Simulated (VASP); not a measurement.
# As (P6_3/mmc) in VASP: a series of runs

The runs below take As through single point, relaxation of cell and atoms, with PBE.

All numbers are computed with VASP 6.6.1; they aren't measurements. Logs are shortened: lines on timing, memory, paths and dates and some standing lists are left out, and cuts for length are marked.

### 1 The cell of the first run

The structure is hexagonal, space group P6_3/mmc (No. 194). Conventional cell: a = 3.572 Å, b = 3.572 Å, c = 3.395 Å, α = 90.00°, β = 90.00°, γ = 120.00°. As (site symmetry -6m2) has 14 As at 2.67 to 3.57 Å within 3.6 Å.

This isn't the form of As at room conditions, which is rhombohedral.

### 2 Single point, PBE

The input, INCAR:

```
SYSTEM = As
ALGO     = Normal         ! electronic algorithm
EDIFF    = 1E-6           ! SCF threshold, eV
ENCUT    = 500            ! plane-wave cutoff, eV
GGA      = PE             ! functional
GGA_COMPAT= .FALSE.      
ISIF     = 2              ! what is computed and relaxed
ISMEAR   = 0              ! smearing method
LASPH    = .TRUE.         ! aspherical terms in the spheres
LCHARG   = .TRUE.         ! write CHGCAR
LELF     = .TRUE.         ! ELF
LREAL    = .FALSE.        ! projectors in reciprocal space
LVHAR    = .TRUE.       
LWAVE    = .FALSE.        ! write WAVECAR
NBANDS   = 12             ! bands
NELM     = 120            ! most SCF steps
PREC     = Accurate       ! precision mode
SIGMA    = 0.1            ! smearing width, eV
```

The input, KPOINTS:

```
k-points
0
G
  6 6 6
  0 0 0
```

The input, POSCAR:

```
As
1.0
    3.5716584491      0.0000000000      0.0000000000
   -1.7858292245      3.0931469506      0.0000000000
    0.0000000000      0.0000000000      3.3946797847
As
2
Direct
    0.6666666667      0.3333333333      0.2500000000
    0.3333333333      0.6666666667      0.7500000000
```

Potentials or basis: VASP PAW PBE potentials, release 64 (As).

Command:

```bash
$ cat potpaw_PBE.64/As/POTCAR > POTCAR
$ mpirun -np 1 vasp_std > vasp.out
```

OUTCAR:

```text
SYSTEM = As
   EDIFF = 1E-6
   ENCUT = 500
   GGA = PE
   ISIF = 2
   ISMEAR = 0
   LASPH = .TRUE.
   LREAL = .FALSE.
   NELM = 120
   PREC = Accurate

 ion  position               nearest neighbor table
   1  0.667  0.333  0.250-   2 2.67   2 2.67   2 2.67   2 2.67   2 2.67   2 2.67
   2  0.333  0.667  0.750-   1 2.67   1 2.67   1 2.67   1 2.67   1 2.67   1 2.67

  LATTYP: Found a hexagonal cell.
 ALAT       =     3.5716584491
 C/A-ratio  =     0.9504491633

  Lattice vectors:

 A1 = (   3.5716584491,   0.0000000000,   0.0000000000)
 A2 = (  -1.7858292245,   3.0931469506,   0.0000000000)
 A3 = (   0.0000000000,   0.0000000000,   3.3946797847)

Analysis of symmetry for initial positions (statically):
=====================================================================
 Subroutine PRICEL returns:
 Original cell was already a primitive cell.

 Routine SETGRP: Setting up the symmetry group for a
 hexagonal supercell.

 Subroutine GETGRP returns: Found 24 space group operations
 (whereof 12 operations were pure point group operations)
 out of a pool of 24 trial point group operations.

The static configuration has the point symmetry D_3d.
 The point group associated with its full space group is D_6h.

Analysis of symmetry for dynamics (positions and initial velocities):
=====================================================================
 Subroutine PRICEL returns:
 Original cell was already a primitive cell.

 Routine SETGRP: Setting up the symmetry group for a
 hexagonal supercell.

 Subroutine GETGRP returns: Found 24 space group operations
 (whereof 12 operations were pure point group operations)
 out of a pool of 24 trial point group operations.

The dynamic configuration has the point symmetry D_3d.
 The point group associated with its full space group is D_6h.

 Subroutine INISYM returns: Found 24 space group operations
 (whereof 12 operations are pure point group operations),
 and found     1 'primitive' translations

----------------------------------------------------------------------------------------

                                     Primitive cell

  volume of cell :      37.5033

  direct lattice vectors                    reciprocal lattice vectors
     3.571658449  0.000000000  0.000000000     0.279981979  0.161647671  0.000000000
    -1.785829225  3.093146951  0.000000000     0.000000000  0.323295342  0.000000000
     0.000000000  0.000000000  3.394679785     0.000000000  0.000000000  0.294578595

  length of vectors
     3.571658449  3.571658449  3.394679785     0.323295342  0.323295342  0.294578595

  position of ions in fractional coordinates (direct lattice)
     0.666666667  0.333333333  0.250000000
     0.333333333  0.666666667  0.750000000

  ion indices of the primitive-cell ions
   primitive index   ion index
                 1           1
                 2           2

----------------------------------------------------------------------------------------

 KPOINTS: k-points

Automatic generation of k-mesh.
 Grid dimensions read from file:
 generate k-points for:    6    6    6

 Generating k-lattice:

  Cartesian coordinates                     Fractional coordinates (reciprocal lattice)
     0.046663663  0.026941278  0.000000000     0.166666667  0.000000000  0.000000000
     0.000000000  0.053882557  0.000000000     0.000000000  0.166666667  0.000000000
     0.000000000  0.000000000  0.049096432     0.000000000  0.000000000  0.166666667

  Length of vectors
     0.053882557  0.053882557  0.049096432

  Shift w.r.t. Gamma in fractional coordinates (k-lattice)
     0.000000000  0.000000000  0.000000000

 Subroutine IBZKPT returns following result:
 ===========================================

 Found     28 irreducible k-points:

 Following reciprocal coordinates:
            Coordinates               Weight
  0.000000  0.000000  0.000000      1.000000
  0.166667 -0.000000  0.000000      6.000000
  0.333333  0.000000  0.000000      6.000000
  0.500000  0.000000  0.000000      3.000000
  0.166667  0.166667  0.000000      6.000000
  0.333333  0.166667  0.000000     12.000000
[... 16 lines left out ...]
  0.166667 -0.000000  0.500000      6.000000
  0.333333  0.000000  0.500000      6.000000
 [... further k-points ...]
   k-points           NKPTS =     28   k-points in BZ     NKDIM =     28   number of bands    NBANDS=     12
   number of dos      NEDOS =    301   number of ions     NIONS =      2
   total plane-waves  NPLWV =  21952
   dimension x,y,z NGX =    28 NGY =   28 NGZ =   28
   dimension x,y,z NGXF=    56 NGYF=   56 NGZF=   56
   ions per type =               2
   NGX,Y,Z   is equivalent  to a cutoff of  13.03, 13.03, 13.71 a.u.
   NGXF,Y,Z  is equivalent  to a cutoff of  26.07, 26.07, 27.42 a.u.
 SYSTEM =  As
   PREC   = accura    normal or accurate (medium, high low for compatibility)
   ISTART =      0    job   : 0-new  1-cont  2-samecut
   ICHARG =      2    charge: 1-file 2-atom 10-const
   ISPIN  =      1    spin polarized calculation?
   LNONCOLLINEAR =      F non collinear calculations
   LSORBIT =      F    spin-orbit coupling
   LASPH  =      T    aspherical Exc in radial PAW
   ENCUT  =  500.0 eV  36.75 Ry    6.06 a.u.   6.51  6.51  6.19*2*pi/ulx,y,z
   NELM   =    120;   NELMIN=  2; NELMDL= -5     # of ELM steps
   EDIFF  = 0.1E-05   stopping-criterion for ELM
   LREAL  =      F    real-space projection
   EDIFFG = 0.1E-04   stopping-criterion for IOM
   NSW    =      0    number of steps for IOM
   IBRION =     -1    ionic relax: 0-MD 1-quasi-New 2-CG
   NFREE  =      0    steps in history (QN), initial steepest desc. (CG)
   ISIF   =      2    stress and relaxation
   ISYM   =      2    0-nonsym 1-usesym 2-fastsym
   POTIM  = 0.5000    time-step for ionic-motion
   TEBEG  =    0.0;   TEEND  =   0.0 temperature during run
   PSTRESS=    0.0 pullay stress
   NELECT =      10.0000    total number of electrons
   NUPDOWN=      -1.0000    fix difference up-down
   EMIN   =  10.00;   EMAX   =-10.00  energy-range for DOS
   EFERMI =   0.00;   METHOD = LEGACY
   ISMEAR =     0;   SIGMA  =   0.10  broadening in eV -4-tet -1-fermi 0-gaus
   EFERMI_NEDOS =   21; number of points for ismear=-14 and -15
   IALGO  =     38    algorithm
   IMIX   =      4    mixing-type and parameters
     AMIX     =   0.40;   BMIX     =  1.00
     AMIX_MAG =   1.60;   BMIX_MAG =  1.00
  volume/ion in A,a.u.               =      18.75       126.54
  Fermi-wavevector in a.u.,A,eV,Ry     =   1.053703  1.991211 15.106426  1.110291
  Thomas-Fermi vector in A             =   2.188835
   LORBIT       =      0    0 simple, 1 ext, 2 COOP (PROOUT), +10 PAW based schemes
   GGA     = PE    functional components
   LHFCALC =     F    Hartree Fock is set to
   AEXX    =    0.0000 exact exchange contribution
   IVDW    =     0    specifies the selected vdW correction
   LEPSILON=     F    determine dielectric tensor
   LRPA    =     F    only Hartree local field effects (RPA)
 non-spin polarized calculation
 Gauss-broadening in eV      SIGMA  =   0.10
  energy-cutoff  :      500.00
  volume of cell :       37.50
 maximum number of plane-waves:       972
 NGX is ok and might be reduce to    28

 number of electron      10.0000001 magnetization

 Free energy of the ion-electron system (eV)
  ---------------------------------------------------
  ext. energy  EPLUGINS =         0.00000000
  ---------------------------------------------------
  free energy    TOTEN  =        -8.68717726 eV

  energy without entropy =       -8.68069353  energy(sigma->0) =       -8.68393540

 E-fermi :   6.5623     XC(G=0): -10.6732

 val. band max:        6.5621256499   @ k =   0.1667  -0.0000   0.1667
 cond. band min:       6.5885016724   @ k =   0.1667  -0.0000   0.3333
 fundamental gap:      0.0263760225
 Fermi energy:         6.5622535697

 k-point     1 :       0.0000    0.0000    0.0000
  band No.  band energies     occupation
      1      -8.9755      2.00000
      2       1.3732      2.00000
      3       3.4656      2.00000
      4       4.9242      2.00000
      5       4.9242      2.00000
      6       8.9471      0.00000
      7       8.9471      0.00000
      8      10.2929      0.00000
      9      14.0078      0.00000
     10      14.0975      0.00000
     11      18.6613      0.00000
     12      18.6613      0.00000

 k-point     2 :       0.1667   -0.0000    0.0000
  band No.  band energies     occupation
      1      -8.5933      2.00000
      2       0.0290      2.00000
      3       3.8489      2.00000
      4       4.1700      2.00000
      5       4.7546      2.00000
      6       8.4063      0.00000
      7      10.1899      0.00000
      8      11.7843      0.00000
      9      12.5754      0.00000
     10      15.2012      0.00000
     11      17.9287      0.00000
     12      18.1984      0.00000

 k-point     3 :       0.3333    0.0000    0.0000
  band No.  band energies     occupation
      1      -7.5005      2.00000
      2      -2.5397      2.00000
      3       3.2106      2.00000
      4       4.5261      2.00000
      5       4.9247      2.00000
      6       8.4349      0.00000
      7      10.0140      0.00000
      8      12.0794      0.00000
      9      12.4293      0.00000
     10      15.8947      0.00000
     11      18.1759      0.00000
     12      18.5605      0.00000
[... 286 lines left out ...]
 k-point    23 :       0.1667   -0.0000    0.5000
  band No.  band energies     occupation
      1      -5.5090      2.00000
      2      -5.5090      2.00000
      3       4.6176      2.00000
      4       4.6176      2.00000
      5       7.0926      0.00000
      6       7.0926      0.00000
      7       9.9144      0.00000
      8       9.9144      0.00000
      9      14.4422      0.00000
     10      14.4422      0.00000
     11      15.8545      0.00000
     12      15.8545      0.00000

 k-point    24 :       0.3333    0.0000    0.5000
  band No.  band energies     occupation
      1      -4.5709      2.00000
      2      -4.5709      2.00000
      3       1.6887      2.00000
      4       1.6887      2.00000
      5       6.3564      1.99640
      6       6.3564      1.99640
      7       9.4744      0.00000
      8       9.4744      0.00000
      9      17.0821      0.00000
     10      17.0821      0.00000
     11      18.9518      0.00000
     12      18.9518      0.00000

 [... further k-points ...]
[... 5 lines left out ...]
  --------------------------------------------------------------------------------------
  -------------------------------------------------------------------------------------
  Total        1.9799852      1.9799852      3.6195753      0.0000000     -0.0000000      0.0000000
  in kB       84.5869264     84.5869264    154.6318345      0.0000000     -0.0000000      0.0000000
  external PRESSURE =     107.9352291 kB  Pullay stress =       0.0000000 kB

 VOLUME and BASIS-vectors are now :
 -----------------------------------------------------------------------------
  energy-cutoff  :      500.00
  volume of cell :       37.50
      direct lattice vectors                 reciprocal lattice vectors
     3.571658449  0.000000000  0.000000000     0.279981979  0.161647671  0.000000000
    -1.785829225  3.093146951  0.000000000     0.000000000  0.323295342  0.000000000
     0.000000000  0.000000000  3.394679785     0.000000000  0.000000000  0.294578595

 POSITION                                       TOTAL-FORCE (eV/Angst)
 -----------------------------------------------------------------------------------
      1.78583      1.03105      0.84867         0.000000      0.000000      0.000000
     -0.00000      2.06210      2.54601        -0.000000      0.000000      0.000000
 -----------------------------------------------------------------------------------
    total drift:                               -0.000000      0.000000      0.000000

  FREE ENERGIE OF THE ION-ELECTRON SYSTEM (eV)
  ---------------------------------------------------
  free  energy   TOTEN  =        -8.6871772588 eV

  energy  without entropy=       -8.6806935313  energy(sigma->0) =       -8.68393540
```

Run time: 8 s. Hardware: 1 thread of AMD EPYC 7R13 (Zen 3), shared host; peak memory 0.12 GiB.

Results:

- Free energy: -8.6872 eV
- Pressure: 10.8 GPa
- Band gap on the k mesh: zero (bands 5 and 6 overlap by 4.13 eV)

Levels at points of the mesh, in eV from the Fermi level:
```tsv
k point	band 2	band 3	band 4	band 5	band 6	band 7	band 8	band 9
(0.00, 0.00, 0.00)	-5.19	-3.10	-1.64	-1.64	2.38	2.38	3.73	7.45
(0.50, 0.00, 0.00)	-10.82	-3.71	-2.18	-0.61	1.86	2.71	4.24	6.20
(0.00, 0.00, 0.50)	-12.42	1.01	1.01	1.01	1.01	1.65	1.65	8.01
(0.50, 0.00, 0.50)	-10.38	-6.32	-6.32	-0.51	-0.51	2.56	2.56	12.57
```

Caveat: the stress differs along the axes, from 8 to 15 GPa.

### 3 Single point, PBE

This run uses another cell than the first one, of 20.91 Å³/atom.

The input, INCAR:

```
SYSTEM = As
  PREC = Accurate
  ENCUT = 500
  EDIFF = 1E-6
  ISMEAR = 0
  SIGMA = 0.1
  LREAL = .False.
  LASPH = .True.
  NELM = 120
  ALGO = Normal
  ISIF = 2
  LWAVE = .False.
  LCHARG = .False.
  GGA = PE
  NBANDS = 12
  GGA_COMPAT = .False.
```

The input, KPOINTS:

```
regular mesh
0
Gamma
  6 6 6
  0 0 0
```

The input, POSCAR:

```
As
1.0
    3.6838407415      0.0000000000      0.0000000000
   -1.8419203707      3.1902996656      0.0000000000
    0.0000000000      0.0000000000      3.5579596027
As
2
Direct
    0.6666666667      0.3333333333      0.2500000000
    0.3333333333      0.6666666667      0.7500000000
```

Potentials or basis: VASP PAW PBE potentials, release 64 (As).

Command:

```bash
$ cat potpaw_PBE.64/As/POTCAR > POTCAR
$ mpirun -np 1 vasp_std > vasp.out
```

Wall time 7.8 s (1 thread of AMD EPYC 7R13 (Zen 3), shared host); peak memory 0.12 GiB.

It converged, with:

* Free energy: -8.8291 eV
* Pressure: 0.2 GPa
* Band gap on the k mesh: zero (bands 5 and 6 overlap by 3.62 eV)

Stress tensor (GPa, compression positive):
```
0.12 0.00 0.00
0.00 0.12 0.00
0.00 0.00 0.23
```

Levels at points of the mesh, in eV from the Fermi level:
| k point | band 3 | band 4 | band 5 | band 6 | band 7 | band 8 |
| --- | --- | --- | --- | --- | --- | --- |
| (0.00, 0.00, 0.00) | -2.87 | -1.28 | -1.28 | 2.43 | 2.43 | 4.11 |
| (0.50, 0.00, 0.00) | -3.13 | -2.21 | -0.61 | 1.67 | 2.19 | 4.40 |
| (0.00, 0.00, 0.50) | 1.03 | 1.03 | 1.03 | 1.03 | 1.28 | 1.28 |
| (0.50, 0.00, 0.50) | -5.55 | -5.55 | -0.29 | -0.29 | 2.61 | 2.61 |

### 4 Relaxation of cell and atoms, PBE

The input, INCAR:

```
SYSTEM = As
ALGO = Normal
EDIFF = 1E-7
EDIFFG = -0.05
ENCUT = 500
GGA = PE
GGA_COMPAT = .False.
IBRION = 2
ISIF = 3
ISMEAR = 0
LASPH = .True.
LCHARG = .False.
LREAL = .False.
LWAVE = .False.
NELM = 120
NELMIN = 4
NSW = 80
PREC = Accurate
SIGMA = 0.1
```

The input, KPOINTS:

```
k-points
0
Gamma
  6 6 6
  0 0 0
```

The input, POSCAR:

```
As
1.0
    3.5716584491      0.0000000000      0.0000000000
   -1.7858292245      3.0931469506      0.0000000000
    0.0000000000      0.0000000000      3.3946797847
As
2
Direct
    0.6666666667      0.3333333333      0.2500000000
    0.3333333333      0.6666666667      0.7500000000
```

Command:

```bash
$ cat potpaw_PBE.64/As/POTCAR > POTCAR
$ mpirun -np 1 vasp_std > vasp.out
```

It took 24 s on 1 thread of AMD EPYC 7R13 (Zen 3), shared host; peak memory 0.13 GiB.

Results (log left out):

- Free energy: -8.8288 eV
- Relaxed volume: 20.97 Å³/atom
- Relaxed cell: a = 3.685 Å, b = 3.685 Å, c = 3.566 Å, α = 90.00°, β = 90.00°, γ = 120.00°
- Space group after relaxing (to 0.1 Å): P6_3/mmc (No. 194)
- Energy gained by relaxing: 70.8 meV/atom
- Ionic steps: 5
- Pressure after relaxing: -0.1 GPa
- Band gap on the k mesh: zero (bands 5 and 6 overlap by 3.61 eV)

Stress tensor (GPa, compression positive):
```
-0.02  0.00  0.00
 0.00 -0.02  0.00
 0.00  0.00 -0.29
```

Step by step:
| step | energy change (eV) | largest force (eV/Å) | pressure (GPa) | volume (Å³) |
| --- | --- | --- | --- | --- |
| 1 | 0.0000 | 0.0000 | 10.79 | 37.50 |
| 2 | -0.0880 | 0.0000 | -4.71 | 44.77 |
| 3 | -0.1411 | 0.0000 | 0.16 | 41.74 |
| 4 | -0.1411 | 0.0000 | -0.01 | 41.83 |
| 5 | -0.1416 | 0.0000 | -0.11 | 41.94 |

Final structure:
```
As
1.0
     3.68544    0.00000    0.00000
    -1.84272    3.19169    0.00000
     0.00000    0.00000    3.56589
As
2
Direct
  0.66667 0.33333 0.25000
  0.33333 0.66667 0.75000
```

Levels at points of the mesh, in eV from the Fermi level:
```csv
k point,band 1,band 2,band 3,band 4,band 5,band 6,band 7,band 8,band 9
"(0.00, 0.00, 0.00)",-14.46,-5.88,-2.88,-1.26,-1.26,2.43,2.43,4.12,6.59
"(0.50, 0.00, 0.00)",-12.17,-10.18,-3.11,-2.22,-0.62,1.65,2.16,4.40,5.40
"(0.00, 0.00, 0.50)",-11.73,-11.73,1.03,1.03,1.03,1.03,1.27,1.27,8.11
"(0.50, 0.00, 0.50)",-10.08,-10.08,-5.54,-5.54,-0.28,-0.28,2.61,2.61,11.44
```

[end of part 1 of 2]

The gap in the log of VASP goes by the Fermi energy; the results here count the filled bands.